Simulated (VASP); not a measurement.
## TaAl14N16 (a cell with a defect): single point with PBE0

TaAl14N16 (a cell with a defect):

```xyz
31
Lattice="6.2595 0.0000 0.0000 -3.1298 5.4209 0.0000 0.0000 0.0000 10.0348" Properties=species:S:1:pos:R:3 pbc="T T T"
Ta    0.8963    1.5886    3.3814
N     1.9735    0.6697    4.6643
N    -0.2503    1.8899    1.7256
N     1.5497    0.8742    9.4760
N     0.0069    1.7845    7.5972
N     0.3304    3.3607    4.0783
N    -1.7328    4.4842    1.9252
N    -0.0645    3.7082    9.5651
N    -1.5030    4.4403    6.9443
N     4.8971    0.8253    4.2053
N     2.7805    1.9002    2.1665
N     4.5081    0.9322    9.5231
N     3.1837    1.8013    6.9376
N     3.2739    3.5828    4.5351
N     1.5022    4.6201    1.8523
N     3.0375    3.6433    9.4234
N     1.5500    4.5217    6.8889
Al    1.6017    0.8744    7.5189
Al   -0.0795    1.8111    9.7698
Al   -0.1233    3.7516    2.1817
Al   -1.3590    4.3305    5.0314
Al    0.0177    3.6087    7.6327
Al   -1.6689    4.5660   10.0866
Al    4.4709    0.9765    2.3899
Al    3.4328    1.7492    5.0392
Al    4.6699    0.9001    7.6080
Al    2.9659    1.8413   10.1179
Al    3.0317    3.7161    2.5412
Al    1.7205    4.5153    4.9634
Al    3.1401    3.5978    7.4847
Al    1.5023    4.5798   10.0223
```

```
Program             : VASP 6.6.1
Task                : single point
Functional          : PBE0
Potentials or basis : VASP PAW PBE potentials, release 64 (Ta_pv, N, Al)
Cutoff              : 520 eV
k mesh              : 1 × 1 × 1
Occupations         : fermi-dirac, width 0.01 eV
Spin                : no spin polarisation
```

```
Largest force : 0.304 eV/Å
```

Forces on the atoms (eV/Å):
```
Ta  -0.034 -0.019  0.209
N   -0.088  0.082 -0.248
N   -0.009  0.048  0.250
N    0.052 -0.002 -0.016
N   -0.033  0.014 -0.013
N    0.161 -0.147 -0.211
N    0.037 -0.082 -0.018
N    0.036  0.035 -0.075
N    0.036 -0.039 -0.021
N   -0.011 -0.032 -0.090
N    0.095  0.177  0.023
N    0.004 -0.044 -0.024
N    0.073 -0.014 -0.016
N    0.002 -0.025 -0.019
N   -0.064 -0.025 -0.032
N   -0.016 -0.003 -0.004
N   -0.003  0.006  0.001
Al  -0.073  0.039  0.106
Al   0.012  0.017 -0.027
Al  -0.109  0.018 -0.013
Al  -0.156  0.129  0.034
Al  -0.033 -0.079  0.077
Al  -0.004  0.021  0.057
Al   0.018 -0.042  0.064
Al  -0.081 -0.013 -0.001
Al   0.044  0.067  0.098
Al  -0.054 -0.031 -0.049
Al   0.112 -0.044 -0.112
Al   0.097  0.001 -0.016
Al   0.011 -0.020  0.036
Al  -0.022  0.006  0.047
```

Levels at points of the mesh, in eV from the Fermi level:
```tsv
k point	band 65	band 66	band 67	band 68	band 69	band 70
(0.00, 0.00, 0.00)	-0.86	-0.57	-0.38	3.50	4.37	4.97
```

It took 7 min on 1 thread of Intel Xeon 8481C, with other jobs on the host, peak memory 0.49 GiB.

Caveat: the k points lie up to 1.16 Å⁻¹ apart, too coarse for converged energies, forces and pressures; the cell carries a net charge on a neutralising background, which shifts energy and pressure; the cell is charged against a uniform background, so pressure and absolute levels hang on convention; the PAW data sets were made with another functional, which shifts forces and pressure a little; spin-orbit coupling is left out, which moves the levels of the heavy elements.
